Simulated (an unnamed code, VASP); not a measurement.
## WS2: VASP beside the unnamed code

```xyz
3
Lattice="3.1597 0.0000 0.0000 -1.5799 2.6817 0.0000 0.0000 0.0000 32.2905" Properties=species:S:1:pos:R:3 pbc="T T T"
S     0.0000    1.7856   14.5579
S     0.0000    1.7856   17.7326
W     1.5799    0.8983   16.1453
```

Change from the starting cell: strain along y -0.020, atoms relaxed.

Alike in both runs: functional PBE; dispersion D3(BJ); k mesh 12 × 12 × 1; occupations gaussian, width 0.02 eV; no spin polarisation.

The unnamed code relaxed the structure, and its values are those at the end. VASP's run is a single point on that final structure, the one shown.

|  | VASP | unnamed code |
| --- | --- | --- |
| version | VASP 6.6.1 | unnamed code |
| potentials or method | VASP PAW PBE potentials, release 64 (S, W_sv) | scalar-relativistic, plane waves, PAW |
| plane-wave cutoff (eV) | 520 | 420 |
| valence electrons in the cell | 26 | 26 |

|  | VASP | unnamed code | unnamed code less VASP |
| --- | --- | --- | --- |
| gap on the k mesh at the Fermi level (eV) | 1.93 | 1.93 | +0.002 |
| least direct gap on the mesh (eV) | 2.07 | 2.07 | -0.004 |

The unnamed code's warnings: stress scf threshold loose, structure snapped to symmetry.

Neither program's run includes spin-orbit coupling.

Run times:

- unnamed code: 62 s of wall time on 1 thread of an AMD EPYC 7R43 (Zen 3), started by `dft run input.yaml --threads 1 --pin off --max-ram 2560MiB --backend cpu --events-out ev --progress --plain --runs-dir out`.

Each time is that of a single run on a host shared with other jobs, which can slow it. The unnamed code's time covers its whole relaxation, of 4 steps. The unnamed code was a development build. These times show the scale of the cost.
